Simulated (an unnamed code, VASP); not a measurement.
# Ge2Sb2Te5: VASP beside the unnamed code

```
Ge Sb Te
1.0
     4.29371    0.00000    0.00000
    -2.14686    3.71847    0.00000
     0.00000    0.00000   17.63421
Ge Sb Te
2 2 5
Direct
  0.33333 0.66667 0.90178
  0.66667 0.33333 0.09822
  0.00000 0.00000 0.69056
  0.00000 0.00000 0.30944
  0.00000 0.00000 0.00000
  0.66667 0.33333 0.80589
  0.33333 0.66667 0.19411
  0.33333 0.66667 0.59356
  0.66667 0.33333 0.40644
```

Alike in both runs: functional PBE; k mesh 9 × 9 × 2; occupations gaussian, width 0.01 eV; no spin polarisation.

The unnamed code relaxed the structure, and its values are those at the end. VASP's run is a single point on that final structure, the one shown.

```csv
,VASP,unnamed code
version,VASP 6.6.1,unnamed code
potentials or method,"VASP PAW PBE potentials, release 64 (Ge_d, Sb, Te)","scalar-relativistic, plane waves, PAW"
plane-wave cutoff (eV),500,420
valence electrons in the cell,68,138
```

|  | VASP | unnamed code | unnamed code less VASP |
| --- | --- | --- | --- |
| gap on the k mesh at the Fermi level (eV) | 0.58 | 0.57 | -0.001 |
| least direct gap on the mesh (eV) | 0.58 | 0.57 | -0.001 |
| pressure (GPa) | -0.3 | 0.0 | +0.26 |
| rms of the force components (eV/Å) | 0.006 | 0.000 | -0.0058 |

The functional is the same, so the differences come from potentials, cutoffs and numerics. VASP's potentials hold 68 valence electrons a cell and the unnamed code's 138, so a difference there can come from the potentials and not from the codes.

Neither program's run includes spin-orbit coupling.

Run times:

- unnamed code: 61 s of wall time on 4 threads of an Intel Xeon Platinum 8488C (Sapphire Rapids), started by `dft run input.yaml --threads 4 --pin off --max-ram 10240MiB --backend cpu --events-out ev --progress --plain --runs-dir out`.

Each run was timed once on a shared host, so it is rough. The unnamed code's time covers its whole relaxation, of 8 steps. The unnamed code was a development build. These times show the scale of the cost.
